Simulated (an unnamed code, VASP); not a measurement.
## Two plane-wave programs on BaPPt

```
CELL_PARAMETERS angstrom
6.45359 0.00000 0.00000
0.00000 6.45359 0.00000
0.00000 0.00000 6.45359
ATOMIC_POSITIONS crystal
Ba 0.63848 0.36152 0.86152
Ba 0.36152 0.86152 0.63848
Ba 0.13848 0.13848 0.13848
Ba 0.86152 0.63848 0.36152
P 0.58351 0.91649 0.08351
P 0.08351 0.58351 0.91649
P 0.91649 0.08351 0.58351
P 0.41649 0.41649 0.41649
Pt 0.15092 0.34908 0.65092
Pt 0.65092 0.15092 0.34908
Pt 0.84908 0.84908 0.84908
Pt 0.34908 0.65092 0.15092
```

Alike in both runs: functional LDA; k mesh 6 × 6 × 6; occupations gaussian, width 0.1 eV; no spin polarisation.

The unnamed code relaxed the structure, and its values are those at the end. VASP's run is a single point on that final structure, the one shown.

|  | VASP | unnamed code |
| --- | --- | --- |
| version | VASP 6.6.1 | unnamed code |
| potentials or method | VASP PAW LDA potentials, release 64 (Ba_sv, P, Pt_sv_GW) | scalar-relativistic, plane waves, PAW |
| plane-wave cutoff (eV) | 570 | 420 |
| valence electrons in the cell | 132 | 132 |

```csv
,VASP,unnamed code,unnamed code less VASP
gap on the k mesh at the Fermi level (eV),none,none,-
pressure (GPa),0.8,0.0,-0.79
rms of the force components (eV/Å),0.010,0.002,-0.0086
```

LDA's correlation is that of Perdew and Zunger in VASP and of Perdew and Wang (1992) in the unnamed code. A gap of «none» marks a metal or a gap that the smearing closes.

Neither program's run includes spin-orbit coupling.

Run times:

|  | unnamed code | VASP |
| --- | --- | --- |
| wall time | 185 s | not given |
| run on | 4 threads | 1 core |
| processor | Intel Xeon at 2.5 GHz (Skylake/Cascade Lake) | Intel Xeon Platinum 8259CL (Skylake/Cascade Lake) |
| launch command | `dft run input.yaml --threads 4 --pin off --max-ram 10240MiB --backend cpu --events-out ev --progress --plain --runs-dir out` | `mpirun -np 1 vasp_std > vasp.out` |

Each time is that of a single run on a shared host, so it is rough. The unnamed code's time covers its whole relaxation, of 6 steps. The unnamed code was a development build. These times show the scale of the cost.
